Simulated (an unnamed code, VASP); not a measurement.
Al2O3: VASP beside the unnamed code

```
Al O
1.0
     2.37957    1.37385    4.33164
    -2.37957    1.37385    4.33164
     0.00000   -2.74769    4.33164
Al O
4 6
Direct
  0.85192 0.85192 0.85192
  0.64808 0.64808 0.64808
  0.14808 0.14808 0.14808
  0.35192 0.35192 0.35192
  0.07800 0.37395 0.84384
  0.77162 0.98672 0.53745
  0.46523 0.68033 0.15023
  0.96523 0.48672 0.34384
  0.27162 0.87395 0.65023
  0.57800 0.18033 0.03745
```

Change from the starting cell: all O atoms moved +0.438 Å, as atom 5 towards its neighbour atom 3 (Al) at 1.856 Å.

Alike in both runs: task single point; functional r2SCAN; k mesh 6 × 6 × 6; occupations gaussian, width 0.05 eV; no spin polarisation.

|  | VASP | unnamed code |
| --- | --- | --- |
| version | VASP 6.6.1 | unnamed code |
| potentials or method | VASP PAW PBE potentials, release 64 (Al, O), cutoff 660 eV | scalar-relativistic, plane waves, PAW |
| valence electrons in the cell | 48 | 48 |

The unnamed code gave:

| Item | Value |
| --- | --- |
| gap on the k mesh at the Fermi level (eV) | 6.46 |
| least direct gap on the mesh (eV) | 6.47 |
| rms of the force components (eV/Å) | 5.469 |

Task: Estimate VASP's values.

Result: gap on the k mesh at the Fermi level (eV): 6.47; least direct gap on the mesh (eV): 6.48; rms of the force components (eV/Å): 5.543.

VASP's potentials were made for PBE, not for r2SCAN. Atom by atom the forces differ by 0.087 eV/Å (rms over components). The functional is the same, so the differences come from potentials, cutoffs and numerics.

Cost of the runs:

- unnamed code: 13 s of wall time on 2 threads of an AMD EPYC 9R45 (Zen 5), started by `dft run input.yaml --threads 2 --pin off --max-ram 5120MiB --backend cpu --events-out ev --progress --plain --runs-dir out`.

Each run was timed once on a host shared with other jobs, which can slow it. A time includes anything else that the run computed. The unnamed code was a development build. These times show the scale of the cost.
